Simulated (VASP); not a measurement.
Crystal: Be2S.

```
Be S
1.0
     2.95872    0.00000    0.00000
     0.00000    2.95872    0.00000
     0.00000    0.00000    5.35040
Be S
2 1
Cartesian
  0.0000 0.0000 1.5174
  0.0000 0.0000 3.8330
  1.4794 1.4794 2.6752
```

The cell was generated, and may not be a known phase.

```yaml
Program: VASP 6.6.1
Task: relaxation of cell and atoms
Functional: PBE
Potentials_or_basis: VASP PAW PBE potentials, release 64 (Be, S)
Cutoff: 600 eV
k_mesh: 7 × 7 × 4
Occupations: gaussian, width 0.2 eV
Spin: no spin polarisation
```

At the start: pressure -6.2 GPa; volume 15.61 Å³/atom.

How do energy, volume and symmetry change on relaxing?

Over 9 steps the energy falls by 312.9 meV/atom and the volume is 12.72 Å³/atom (-18.6 %); space group P4/mmm (No. 123, to 0.1 Å) before and after.

The path:
| step | energy change (eV) | largest force (eV/Å) | pressure (GPa) | volume (Å³) |
| --- | --- | --- | --- | --- |
| 1 | 0.0000 | 0.1025 | -6.16 | 46.84 |
| 2 | -0.5203 | 0.7766 | -3.94 | 42.72 |
| 3 | -0.6670 | 1.5770 | -1.52 | 40.47 |
| 4 | -0.6807 | 2.0382 | 0.05 | 39.37 |
| 5 | -0.8758 | 0.6070 | 2.63 | 36.90 |
| 6 | -0.8765 | 0.6778 | 2.44 | 37.00 |
| 7 | -0.9357 | 0.2097 | -0.11 | 38.18 |
| 8 | -0.9360 | 0.1797 | -0.31 | 38.28 |
| 9 | -0.9387 | 0.0639 | -0.07 | 38.15 |

Final structure:
```cif
data_structure
_symmetry_space_group_name_H-M 'P 1'
_symmetry_Int_Tables_number 1
_cell_length_a 2.9770
_cell_length_b 2.9770
_cell_length_c 4.3043
_cell_angle_alpha 90.000
_cell_angle_beta 90.000
_cell_angle_gamma 90.000
_cell_volume 38.15
loop_
_atom_site_label
_atom_site_type_symbol
_atom_site_fract_x
_atom_site_fract_y
_atom_site_fract_z
_atom_site_occupancy
Be1 Be 0.00000 0.00000 0.25116 1
Be2 Be 0.00000 0.00000 0.74884 1
S1 S 0.50000 0.50000 0.50000 1
```

Caveat: the volume moved by over 15 % at a fixed basis, so the end points are rough; the relaxation stopped at a loose force limit of 0.08 eV/Å, so its end isn't a converged minimum.

The PBE cell relaxation behind this (3 atoms in its input) took 1.8 min on one MPI rank of Intel Xeon 8481C. Launch command: `mpirun -np 1 vasp_std > vasp.out`. The host was shared with other jobs, which can slow a run.
